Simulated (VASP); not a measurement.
Set up this calculation in VASP 6.6.1, as the native input.

| Quantity | Value |
| --- | --- |
| Task | relaxation of cell and atoms |
| Functional | LDA |
| Potentials or basis | VASP PAW LDA potentials, release 64 (Zr_sv, H) |
| Cutoff | 500 eV |
| k mesh | 9 × 9 × 9 |
| Occupations | fermi-dirac, width 0.1 eV |
| Spin | no spin polarisation |
| Target pressure | 30 GPa |
| Dipole correction | no |
| Further INCAR settings | ALGO = Normal; EDIFF = 1e-07; IBRION = 2; EDIFFG = -0.01; NSW = 100; ISIF = 3 |

The structure of ZrH2 lies in POSCAR:

```
ZrH2
1.0
    0.0000000000      2.4092250000      2.4092250000
    2.4092250000      0.0000000000      2.4092250000
    2.4092250000      2.4092250000      0.0000000000
Zr H
1 2
Direct
    0.0000000000      0.0000000000      0.0000000000
    0.7500000000      0.7500000000      0.7500000000
    0.2500000000      0.2500000000      0.2500000000
```

The input as run:

INCAR

```
SYSTEM = ZrH2
  PREC = Accurate
  ENCUT = 500
  EDIFF = 1E-7
  ISMEAR = -1
  SIGMA = 0.1
  LREAL = .False.
  LASPH = .True.
  NELM = 120
  ALGO = Normal
  ISIF = 3
  LWAVE = .False.
  LCHARG = .False.
  GGA = CA
  IBRION = 2
  NSW = 100
  EDIFFG = -0.01
  PSTRESS = 300.0
  GGA_COMPAT = .False.
  NELMIN = 4
```

KPOINTS

```
Automatic mesh
0
Gamma
  9 9 9
  0 0 0
```

Potentials or basis: VASP PAW LDA potentials, release 64 (Zr_sv, H).

Launch:

```console
$ cat potpaw_LDA.64/Zr_sv/POTCAR potpaw_LDA.64/H/POTCAR > POTCAR
$ mpirun -np 1 vasp_std > vasp.out
```

It gave:

- Relaxed volume: 7.63 Å³/atom
- Relaxed cell: a = 3.188 Å, b = 3.188 Å, c = 3.188 Å, α = 60.00°, β = 60.00°, γ = 60.00°
- Space group after relaxing (to 0.1 Å): Fm-3m (No. 225)
- Energy change on relaxing (the run minimises the enthalpy): +92.2 meV/atom
- Ionic steps: 6
- Pressure after relaxing: 30.0 GPa
- Band gap on the k mesh: zero (bands 7 and 8 overlap by 0.57 eV)

Caveat: the cell is relaxed towards a set pressure, so the run minimises the enthalpy, not the energy; the volume moved by over 15 % at a fixed basis, so the end points are rough.

It took 33 s on 1 thread of Intel(R) Xeon(R) Platinum 8559C (Emerald Rapids), on a shared host, peak memory 0.15 GiB.
